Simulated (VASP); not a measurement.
# TiO2 (P3_121) in VASP: relaxation of cell and atoms with PBEsol

Aim: the relaxation of cell and atoms of TiO2 with PBEsol.

Program: VASP 6.6.1. These are calculated values, not measurements. Logs are shortened: lines on timing, memory, paths and dates and some standing lists are left out, and cuts for length are marked.

### 1 The cell of the first run

The structure is trigonal, space group P3_121 (No. 152). Conventional cell: a = 5.629 Å, b = 5.629 Å, c = 6.167 Å, α = 90.00°, β = 90.00°, γ = 120.00°. Ti (site symmetry 2) has 4 O at 1.81 Å within 2.4 Å. O (site symmetry 1) has 2 Ti at 1.81 Å within 2.4 Å.

### 2 Relaxation of cell and atoms, PBEsol

Contents of INCAR:

```
SYSTEM = TiO2
ALGO = Normal
EDIFF = 1E-7
EDIFFG = -0.005
ENCUT = 600
GGA = PS
IBRION = 2
ISIF = 3
ISMEAR = 0
LASPH = .True.
LCHARG = .False.
LREAL = .False.
LWAVE = .False.
NELM = 80
NSW = 100
PREC = Accurate
SIGMA = 0.02
```

Contents of KPOINTS:

```
k-points
0
Gamma
  6 6 4
  0 0 0
```

Contents of POSCAR:

```
TiO2
1.0
    5.6291551189      0.0000000000      0.0000000000
   -2.8145775594      4.8749913348      0.0000000000
    0.0000000000      0.0000000000      6.1667743651
Ti O
3 6
Direct
    0.4779773228      0.0000000000      0.3333333333
    0.0000000000      0.4779773228      0.6666666667
    0.5220226772      0.5220226772      0.0000000000
    0.4222591986      0.2533702797      0.1993896356
    0.7466297203      0.1688889189      0.5327229689
    0.8311110811      0.5777408014      0.8660563022
    0.2533702797      0.4222591986      0.8006103644
    0.1688889189      0.7466297203      0.4672770311
    0.5777408014      0.8311110811      0.1339436978
```

Potentials or basis: VASP PAW PBE potentials, release 64 (Ti_sv, O).

Started as:

```
cat potpaw_PBE.64/Ti_sv/POTCAR potpaw_PBE.64/O/POTCAR > POTCAR
mpirun -np 1 vasp_std > vasp.out
```

OUTCAR:

```text
SYSTEM = TiO2
   EDIFF = 1E-7
   EDIFFG = -0.005
   ENCUT = 600
   GGA = PS
   IBRION = 2
   ISIF = 3
   ISMEAR = 0
   LASPH = .True.
   LREAL = .False.
   NELM = 80
   NSW = 100
   PREC = Accurate

 ion  position               nearest neighbor table
   1  0.478  0.000  0.333-   4 1.81   8 1.81   9 1.81   5 1.81
   2  0.000  0.478  0.667-   7 1.81   5 1.81   6 1.81   8 1.81
   3  0.522  0.522  0.000-   9 1.81   6 1.81   4 1.81   7 1.81
   4  0.422  0.253  0.199-   1 1.81   3 1.81
   5  0.747  0.169  0.533-   2 1.81   1 1.81
   6  0.831  0.578  0.866-   3 1.81   2 1.81
   7  0.253  0.422  0.801-   2 1.81   3 1.81
   8  0.169  0.747  0.467-   1 1.81   2 1.81
   9  0.578  0.831  0.134-   3 1.81   1 1.81

  LATTYP: Found a hexagonal cell.
 ALAT       =     5.6291551189
 C/A-ratio  =     1.0955062056

  Lattice vectors:

 A1 = (   5.6291551189,   0.0000000000,   0.0000000000)
 A2 = (  -2.8145775594,   4.8749913348,   0.0000000000)
 A3 = (   0.0000000000,   0.0000000000,   6.1667743651)

Analysis of symmetry for initial positions (statically):
=====================================================================
 Subroutine PRICEL returns:
 Original cell was already a primitive cell.

 Routine SETGRP: Setting up the symmetry group for a
 hexagonal supercell.

 Subroutine GETGRP returns: Found  6 space group operations
 (whereof  2 operations were pure point group operations)
 out of a pool of 24 trial point group operations.

The static configuration has the point symmetry C_2 .
 The point group associated with its full space group is D_3 .

Analysis of symmetry for dynamics (positions and initial velocities):
=====================================================================
 Subroutine PRICEL returns:
 Original cell was already a primitive cell.

 Routine SETGRP: Setting up the symmetry group for a
 hexagonal supercell.

 Subroutine GETGRP returns: Found  6 space group operations
 (whereof  2 operations were pure point group operations)
 out of a pool of 24 trial point group operations.

The dynamic configuration has the point symmetry C_2 .
 The point group associated with its full space group is D_3 .

 Subroutine INISYM returns: Found  6 space group operations
 (whereof  2 operations are pure point group operations),
 and found     1 'primitive' translations

----------------------------------------------------------------------------------------

                                     Primitive cell

  volume of cell :     169.2291

  direct lattice vectors                    reciprocal lattice vectors
     5.629155119  0.000000000  0.000000000     0.177646552  0.102564285  0.000000000
    -2.814577559  4.874991335  0.000000000     0.000000000  0.205128570  0.000000000
     0.000000000  0.000000000  6.166774365     0.000000000  0.000000000  0.162159330

  length of vectors
     5.629155119  5.629155119  6.166774365     0.205128570  0.205128570  0.162159330

  position of ions in fractional coordinates (direct lattice)
     0.477977323  0.000000000  0.333333333
     1.000000000  0.477977323  0.666666667
     0.522022677  0.522022677  0.000000000
     0.422259199  0.253370280  0.199389636
     0.746629720  0.168888919  0.532722969
     0.831111081  0.577740801  0.866056302
     0.253370280  0.422259199  0.800610364
     0.168888919  0.746629720  0.467277031
     0.577740801  0.831111081  0.133943698

  ion indices of the primitive-cell ions
   primitive index   ion index
                 1           1
                 2           2
                 3           3
                 4           4
                 5           5
                 6           6
                 7           7
                 8           8
                 9           9

----------------------------------------------------------------------------------------

 KPOINTS: k-points

Automatic generation of k-mesh.
 Grid dimensions read from file:
 generate k-points for:    6    6    4

 Generating k-lattice:

  Cartesian coordinates                     Fractional coordinates (reciprocal lattice)
     0.029607759  0.017094047  0.000000000     0.166666667 -0.000000000  0.000000000
     0.000000000  0.034188095  0.000000000     0.000000000  0.166666667  0.000000000
     0.000000000  0.000000000  0.040539833     0.000000000  0.000000000  0.250000000

  Length of vectors
     0.034188095  0.034188095  0.040539833

  Shift w.r.t. Gamma in fractional coordinates (k-lattice)
     0.000000000  0.000000000  0.000000000

 Subroutine IBZKPT returns following result:
 ===========================================

 Found     24 irreducible k-points:

 Following reciprocal coordinates:
            Coordinates               Weight
  0.000000  0.000000  0.000000      1.000000
  0.166667 -0.000000  0.000000      6.000000
  0.333333 -0.000000  0.000000      6.000000
  0.500000  0.000000  0.000000      3.000000
  0.166667  0.166667  0.000000      6.000000
  0.333333  0.166667  0.000000     12.000000
[... 16 lines left out ...]
  0.333333  0.166667  0.500000     12.000000
  0.333333  0.333333  0.500000      2.000000
   k-points           NKPTS =     24   k-points in BZ     NKDIM =     24   number of bands    NBANDS=     43
   number of dos      NEDOS =    301   number of ions     NIONS =      9
   total plane-waves  NPLWV = 115200
   dimension x,y,z NGX =    48 NGY =   48 NGZ =   50
   dimension x,y,z NGXF=    96 NGYF=   96 NGZF=  100
   ions per type =               3   6
   NGX,Y,Z   is equivalent  to a cutoff of  14.18, 14.18, 13.48 a.u.
   NGXF,Y,Z  is equivalent  to a cutoff of  28.35, 28.35, 26.96 a.u.
 SYSTEM =  TiO2
   PREC   = accura    normal or accurate (medium, high low for compatibility)
   ISTART =      0    job   : 0-new  1-cont  2-samecut
   ICHARG =      2    charge: 1-file 2-atom 10-const
   ISPIN  =      1    spin polarized calculation?
   LNONCOLLINEAR =      F non collinear calculations
   LSORBIT =      F    spin-orbit coupling
   LASPH  =      T    aspherical Exc in radial PAW
   ENCUT  =  600.0 eV  44.10 Ry    6.64 a.u.  11.24 11.24 12.32*2*pi/ulx,y,z
   NELM   =     80;   NELMIN=  2; NELMDL= -5     # of ELM steps
   EDIFF  = 0.1E-06   stopping-criterion for ELM
   LREAL  =      F    real-space projection
   EDIFFG = -.5E-02   stopping-criterion for IOM
   NSW    =    100    number of steps for IOM
   IBRION =      2    ionic relax: 0-MD 1-quasi-New 2-CG
   NFREE  =      1    steps in history (QN), initial steepest desc. (CG)
   ISIF   =      3    stress and relaxation
   ISYM   =      2    0-nonsym 1-usesym 2-fastsym
   POTIM  = 0.5000    time-step for ionic-motion
   TEBEG  =    0.0;   TEEND  =   0.0 temperature during run
   PSTRESS=    0.0 pullay stress
   NELECT =      72.0000    total number of electrons
   NUPDOWN=      -1.0000    fix difference up-down
   EMIN   =  10.00;   EMAX   =-10.00  energy-range for DOS
   EFERMI =   0.00;   METHOD = LEGACY
   ISMEAR =     0;   SIGMA  =   0.02  broadening in eV -4-tet -1-fermi 0-gaus
   EFERMI_NEDOS =   21; number of points for ismear=-14 and -15
   IALGO  =     38    algorithm
   IMIX   =      4    mixing-type and parameters
     AMIX     =   0.40;   BMIX     =  1.00
     AMIX_MAG =   1.60;   BMIX_MAG =  1.00
  volume/ion in A,a.u.               =      18.80       126.89
  Fermi-wavevector in a.u.,A,eV,Ry     =   1.231291  2.326802 20.627479  1.516077
  Thomas-Fermi vector in A             =   2.366106
   LORBIT       =      0    0 simple, 1 ext, 2 COOP (PROOUT), +10 PAW based schemes
   GGA     = PS    functional components
   LHFCALC =     F    Hartree Fock is set to
   AEXX    =    0.0000 exact exchange contribution
   IVDW    =     0    specifies the selected vdW correction
   LEPSILON=     F    determine dielectric tensor
   LRPA    =     F    only Hartree local field effects (RPA)
 conjugate gradient relaxation of ions
 non-spin polarized calculation
 Gauss-broadening in eV      SIGMA  =   0.02
  energy-cutoff  :      600.00
  volume of cell :      169.23
 maximum number of plane-waves:      5701
 NGX is ok and might be reduce to    48

--------------------------------------- Ionic step        1  -------------------------------------------

 number of electron      71.9999995 magnetization

 Free energy of the ion-electron system (eV)
  ---------------------------------------------------
  ext. energy  EPLUGINS =         0.00000000
  ---------------------------------------------------
  free energy    TOTEN  =       -83.19484737 eV

  energy without entropy =      -83.19484737  energy(sigma->0) =      -83.19484737

------------------------ aborting loop because EDIFF is reached ----------------------------------------

  FORCE on cell =-STRESS in cart. coord.  units (eV):
  Direction    XX          YY          ZZ          XY          YZ          ZX
  --------------------------------------------------------------------------------------
  -------------------------------------------------------------------------------------
  Total        0.4756691      0.4756691      0.3962769      0.0000000      0.0000000     -0.0000000
  in kB        4.5033992      4.5033992      3.7517532      0.0000000      0.0000000     -0.0000000
  external PRESSURE =       4.2528505 kB  Pullay stress =       0.0000000 kB

 VOLUME and BASIS-vectors are now :
 -----------------------------------------------------------------------------
  energy-cutoff  :      600.00
  volume of cell :      169.23
      direct lattice vectors                 reciprocal lattice vectors
     5.629155119  0.000000000  0.000000000     0.177646552  0.102564285  0.000000000
    -2.814577559  4.874991335  0.000000000     0.000000000  0.205128570  0.000000000
     0.000000000  0.000000000  6.166774365     0.000000000  0.000000000  0.162159330
[... 259 lines left out ...]
 POSITION                                       TOTAL-FORCE (eV/Angst)
 -----------------------------------------------------------------------------------
      2.69152      0.00000      2.05465        -0.015737     -0.000000      0.000000
     -1.34576      2.33092      4.10929         0.007869     -0.013629      0.000000
      1.47466      2.55419     -0.00000         0.007869      0.013629      0.000000
      1.66636      1.23883      1.22557         0.005489     -0.009947      0.007223
      3.73481      0.82369      3.28021         0.005869      0.009727      0.007223
      3.06010      2.82259      5.33486        -0.011359      0.000219      0.007223
      0.23968      2.06252      4.93837        -0.011359     -0.000219     -0.007223
     -1.15406      3.64629      2.88372         0.005489      0.009947     -0.007223
      0.91439      4.06142      0.82908         0.005869     -0.009727     -0.007223
 -----------------------------------------------------------------------------------
    total drift:                               -0.000003     -0.000005     -0.000000

  FREE ENERGIE OF THE ION-ELECTRON SYSTEM (eV)
  ---------------------------------------------------
  free  energy   TOTEN  =       -83.1959850556 eV

  energy  without entropy=      -83.1959850556  energy(sigma->0) =      -83.19598506

--------------------------------------- Ionic step        8  -------------------------------------------

 number of electron      71.9999997 magnetization

 Free energy of the ion-electron system (eV)
  ---------------------------------------------------
  ext. energy  EPLUGINS =         0.00000000
  ---------------------------------------------------
  free energy    TOTEN  =       -83.19600867 eV

  energy without entropy =      -83.19600867  energy(sigma->0) =      -83.19600867

 E-fermi :  -1.2005     XC(G=0):  -7.9634

 val. band max:       -1.3048100434   @ k =   0.0000   0.0000   0.5000
 cond. band min:       2.2123453587   @ k =   0.0000   0.0000   0.0000
 fundamental gap:      3.5171554022
 Fermi energy:        -1.2005202210

 k-point     1 :       0.0000    0.0000    0.0000
  band No.  band energies     occupation
      1     -56.3360      2.00000
      2     -56.3245      2.00000
      3     -56.3245      2.00000
      4     -32.9033      2.00000
      5     -32.8740      2.00000
      6     -32.8740      2.00000
[... 1115 lines left out ...]
 POSITION                                       TOTAL-FORCE (eV/Angst)
 -----------------------------------------------------------------------------------
      2.69116      0.00000      2.05483         0.000005      0.000000     -0.000000
     -1.34558      2.33061      4.10966        -0.000003      0.000005      0.000000
      1.47475      2.55435     -0.00000        -0.000003     -0.000005      0.000000
      1.66632      1.23852      1.22602         0.001582     -0.000182     -0.000646
      3.73491      0.82382      3.28084        -0.000634      0.001461     -0.000646
      3.05976      2.82262      5.33567        -0.000948     -0.001279     -0.000646
      0.23943      2.06234      4.93847        -0.000948      0.001279      0.000646
     -1.15401      3.64643      2.88364         0.001582      0.000182      0.000646
      0.91458      4.06114      0.82881        -0.000634     -0.001461      0.000646
 -----------------------------------------------------------------------------------
    total drift:                               -0.000003     -0.000006     -0.000000

  FREE ENERGIE OF THE ION-ELECTRON SYSTEM (eV)
  ---------------------------------------------------
  free  energy   TOTEN  =       -83.1960086673 eV

  energy  without entropy=      -83.1960086673  energy(sigma->0) =      -83.19600867

 reached required accuracy - stopping structural energy minimisation
```

Run time: 18 min. Hardware: 1 thread of AMD EPYC 7R13 (Zen 3), shared host; peak memory 0.41 GiB.

Results:

| Property | Result |
| --- | --- |
| Free energy | -83.1960 eV |
| Relaxed volume | 18.87 Å³/atom |
| Relaxed cell | a = 5.641 Å, b = 5.641 Å, c = 6.164 Å, α = 90.00°, β = 90.00°, γ = 120.00° |
| Space group after relaxing (to 0.1 Å) | P3_121 (No. 152) |
| Energy gained by relaxing | 0.1 meV/atom |
| Ionic steps | 8 |
| Pressure after relaxing | 0.0 GPa |
| Band gap on the k mesh | 3.52 eV (least direct gap 3.53 eV) |

The path:
```csv
step,energy change (eV),largest force (eV/Å),pressure (GPa),volume (Å³)
1,0.0000,0.0294,0.43,169.23
2,0.0002,0.0455,-0.51,170.45
3,-0.0008,0.0187,-0.01,169.80
4,-0.0010,0.0136,-0.01,169.82
5,-0.0011,0.0078,0.00,169.85
6,-0.0012,0.0084,0.00,169.86
7,-0.0011,0.0157,0.01,169.85
8,-0.0012,0.0017,0.00,169.86
```

Final structure:
```cif
data_structure
_symmetry_space_group_name_H-M 'P 1'
_symmetry_Int_Tables_number 1
_cell_length_a 5.6407
_cell_length_b 5.6407
_cell_length_c 6.1645
_cell_angle_alpha 90.000
_cell_angle_beta 90.000
_cell_angle_gamma 120.000
_cell_volume 169.86
loop_
_atom_site_label
_atom_site_type_symbol
_atom_site_fract_x
_atom_site_fract_y
_atom_site_fract_z
_atom_site_occupancy
Ti1 Ti 0.47710 0.00000 0.33333 1
Ti2 Ti 0.00000 0.47710 0.66667 1
Ti3 Ti 0.52290 0.52290 0.00000 1
O1 O 0.42218 0.25354 0.19888 1
O2 O 0.74646 0.16864 0.53222 1
O3 O 0.83136 0.57782 0.86555 1
O4 O 0.25354 0.42218 0.80112 1
O5 O 0.16864 0.74646 0.46778 1
O6 O 0.57782 0.83136 0.13445 1
```

Caveat: the PAW data sets were made with another functional, which shifts forces and pressure a little.
